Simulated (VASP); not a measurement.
Here is a VASP 6.6.1 calculation.

Contents of INCAR:

```
SYSTEM = Li
  PREC = Accurate
  ENCUT = 750
  EDIFF = 1E-6
  ISMEAR = -1
  SIGMA = 0.05
  LREAL = .FALSE.
  LASPH = .TRUE.
  NELM = 120
  ALGO = Normal
  ISIF = 2
  LWAVE = .FALSE.
  LCHARG = .FALSE.
  GGA = PE
  NBANDS = 12
  GGA_COMPAT = .FALSE.
```

File KPOINTS:

```
Automatic mesh
0
G
  12 12 12
  0 0 0
```

File POSCAR:

```
Li
1.0
    1.5194889864      0.8772773753      7.5883000000
   -1.5194889864      0.8772773753      7.5883000000
    0.0000000000     -1.7545547507      7.5883000000
Li
3
Direct
    0.0000000000      0.0000000000      0.0000000000
    0.2220000000      0.2220000000      0.2220000000
    0.7780000000      0.7780000000      0.7780000000
```

Potentials or basis: VASP PAW PBE potentials, release 64 (Li_sv).

The run is started by

```bash
$ cat potpaw_PBE.64/Li_sv/POTCAR > POTCAR
$ mpirun -np 1 vasp_std > vasp.out
```

Question: What does it give for the largest force?

Answer: 0.009 eV/Å.

Question: Estimate the pressure.

Answer: -0.1 GPa.

Question: What does it give for the band gap on the k mesh?

Answer: Zero (an odd number of electrons rules out a gap without spin polarisation).

Forces on the atoms (eV/Å):
```
Li   0.000  0.000  0.000
Li   0.000  0.000  0.009
Li   0.000  0.000 -0.009
```

Caveat: the cell differs from its parent crystal (equal xx and yy strain of -2 %).

Timing: the PBE single point behind this (3 atoms in its input) needed 21 min of wall time on one MPI rank of virtual AMD Turin. The host was shared, so the time is rough.
